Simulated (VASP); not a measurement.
Input of a VASP 6.6.1 run:

INCAR

```
PREC = Accurate
ENCUT = 600
EDIFF = 1E-6
ISMEAR = 0
SIGMA = 0.02
LREAL = False
LASPH = True
NELM = 80
ALGO = Normal
ISIF = 3
LWAVE = False
LCHARG = False
GGA = PE
IBRION = 2
NSW = 100
EDIFFG = -0.01
KPAR = 4
```

Contents of KPOINTS:

```
regular mesh
0
Gamma
  8 8 8
```

POSCAR

```
Y5AlN6
1.0
    2.4260013258     -7.1501129794      0.0000000000
    2.4260013258      7.1501129794      0.0000000000
    0.0000000000      0.0000000000      4.8493690545
Y Al N
5 1 6
Direct
    0.6608563922      0.3391436078      0.0000000000
    0.8378460659      0.1621539341      0.5000000000
    0.3391436078      0.6608563922      0.0000000000
    0.5000000000      0.5000000000      0.5000000000
    0.1621539341      0.8378460659      0.5000000000
    0.0000000000      0.0000000000      0.0000000000
    0.6672822289      0.3327177711      0.5000000000
    0.3327177711      0.6672822289      0.5000000000
    0.5000000000      0.5000000000      0.0000000000
    0.0000000000      0.0000000000      0.5000000000
    0.1491850709      0.8508149291      0.0000000000
    0.8508149291      0.1491850709      0.0000000000
```

Potentials or basis: VASP PAW PBE potentials, release 64 (Y_sv, Al, N).

Command:

```console
$ cat potpaw_PBE.64/Y_sv/POTCAR potpaw_PBE.64/Al/POTCAR potpaw_PBE.64/N/POTCAR > POTCAR
$ mpirun -np 4 vasp_std > vasp.out
```

Question: Predict the space group after relaxing (to 0.1 Å).

Answer: Cmmm (No. 65).

Question: Predict the relaxed cell.

Answer: a = 7.540 Å, b = 7.540 Å, c = 4.844 Å, α = 90.00°, β = 90.00°, γ = 142.50°.

Step by step:
```csv
step,energy change (eV),largest force (eV/Å),pressure (GPa),volume (Å³)
1,0.0000,0.0224,-0.53,168.24
2,-0.0001,0.0474,0.54,167.12
3,-0.0010,0.0301,0.02,167.66
4,-0.0010,0.0298,0.01,167.67
5,-0.0011,0.0221,0.01,167.65
6,-0.0011,0.0244,0.01,167.63
7,-0.0012,0.0166,0.00,167.63
8,-0.0013,0.0066,0.00,167.63
```

Run time: the PBE cell relaxation behind this (12 atoms in its input) needed 27 min of wall time on 4 MPI ranks of Intel Xeon Platinum 8259CL (Skylake/Cascade Lake). The host was shared with other jobs.
